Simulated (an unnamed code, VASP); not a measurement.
**SnO2: VASP beside the unnamed code**

INCAR

```
SYSTEM = SnO2
PREC = Accurate
ENCUT = 520
EDIFF = 1E-6
ISMEAR = 0
SIGMA = 0.05
LREAL = .FALSE.
LASPH = .TRUE.
NELM = 80
ALGO = Normal
ISIF = 2
LWAVE = .FALSE.
LCHARG = .FALSE.
GGA = PE
NBANDS = 35
```

Contents of KPOINTS:

```
regular mesh
0
G
  6 6 8
  0 0 0
```

POSCAR

```
SnO2
1.0
    4.8539386023      0.0000000000      0.0000000000
    0.0000000000      4.8539523402      0.0000000000
    0.0000000000      0.0000000000      3.2031140837
Sn O
2 4
Direct
    0.5000000000      0.5000000000      0.5000000000
    0.0000000000      0.0000000000      0.0000000000
    0.3138957232      0.3139536156      0.0000000000
    0.8138957232      0.1860463844      0.5000000000
    0.1861042768      0.8139536156      0.5000000000
    0.6861042768      0.6860463844      0.0000000000
```

Input for the unnamed code:

```yaml
crystal:
  lattice:
    - [4.8539386023, 0.0, 0.0]
    - [0.0, 4.8539523402, 0.0]
    - [0.0, 0.0, 3.2031140837]
  atoms:
    - { symbol: Sn, position: [0.5, 0.5, 0.5] }
    - { symbol: Sn, position: [0.0, 0.0, 0.0] }
    - { symbol: O, position: [0.3138957232, 0.3139536156, 0.0] }
    - { symbol: O, position: [0.8138957232, 0.1860463844, 0.5] }
    - { symbol: O, position: [0.1861042768, 0.8139536156, 0.5] }
    - { symbol: O, position: [0.6861042768, 0.6860463844, 0.0] }
basis:
  ecutwfc: 520.0
kpoints:
  mp_grid: { grid: [6, 6, 8] }
hamiltonian:
  xc: pbe
  pseudopotentials: { kind: paw, paw: { folder: soft_1 } }
scf:
  occupations: { method: gaussian, width: 0.05 }
output:
  forces: true
  stress: true
  eigenvalues: true
  write_density: true
  write_potential: true
  elf: true
  volumetric_format: npy
```

Alike in both runs: task single point; functional PBE; k mesh 6 × 6 × 8; occupations gaussian, width 0.05 eV; no spin polarisation.

|  | VASP | unnamed code |
| --- | --- | --- |
| version | VASP 6.6.1 | unnamed code |
| potentials or method | VASP PAW PBE potentials, release 64 (Sn_d, O) | scalar-relativistic, plane waves, PAW |
| plane-wave cutoff (eV) | 520 | 520 |
| valence electrons in the cell | 52 | 52 |

The unnamed code gave:

| Property | Result |
| --- | --- |
| gap on the k mesh at the Fermi level (eV) | 0.93 |
| least direct gap on the mesh (eV) | 0.93 |
| pressure (GPa) | 3.1 |
| traceless stress, the component that is largest in VASP (GPa) | 3.07 |
| rms of the force components (eV/Å) | 0.509 |

Problem. Estimate VASP's values.

Solution. gap on the k mesh at the Fermi level (eV): 0.92; least direct gap on the mesh (eV): 0.92; pressure (GPa): 3.7; traceless stress, the component that is largest in VASP (GPa): 3.45; rms of the force components (eV/Å): 0.529.

Atom by atom the forces differ by 0.020 eV/Å (rms over components).

Time and hardware:

- unnamed code: 3.4 s of wall time on 2 threads of an AMD EPYC 9R45 (Zen 5), started by `dft run input.yaml --threads 2 --pin off --max-ram 4096MiB --backend cpu --events-out ev --progress --plain --runs-dir out`.

Each run was timed once on a shared host, so it is rough. A time includes anything else that the run computed. The unnamed code was a development build. These times show the scale of the cost.
